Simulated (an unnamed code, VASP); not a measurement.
## One calculation of GaN, two programs

```
Ga N
1.0
     3.17539    0.00000    0.00000
    -1.58769    2.74997    0.00000
     0.00000    0.00000   21.32000
Ga N
1 1
Direct
  0.33333 0.66667 0.64613
  0.00000 0.00000 0.64684
```

Alike in both runs: task single point; functional PBEsol; k mesh 12 × 12 × 1; occupations gaussian, width 0.04 eV; no spin polarisation.

```csv
,VASP,unnamed code
version,VASP 6.6.1,unnamed code
potentials or method,"VASP PAW PBE potentials, release 64 (Ga_d, N), cutoff 520 eV","scalar-relativistic, plane waves, PAW"
valence electrons in the cell,18,18
```

|  | VASP | unnamed code | unnamed code less VASP |
| --- | --- | --- | --- |
| gap on the k mesh at the Fermi level (eV) | 2.38 | 2.37 | -0.008 |
| least direct gap on the mesh (eV) | 2.61 | 2.60 | -0.014 |
| rms of the force components (eV/Å) | 0.033 | 0.032 | -0.0009 |

VASP's potentials were made for PBE, not for PBEsol. Atom by atom the forces differ by 0.001 eV/Å (rms over components). The unnamed code's warnings: xc potential rough in thin density.

Time and hardware:

- unnamed code: 9.2 s of wall time on 2 threads of an Arm Neoverse N1, started by `dft run input.yaml --threads 2 --pin off --max-ram 5120MiB --backend cpu --events-out ev --progress --plain --runs-dir out`.

Each run was timed once on a shared host, so it is rough. A run may also have computed things that aren't shown. The unnamed code was a development build.
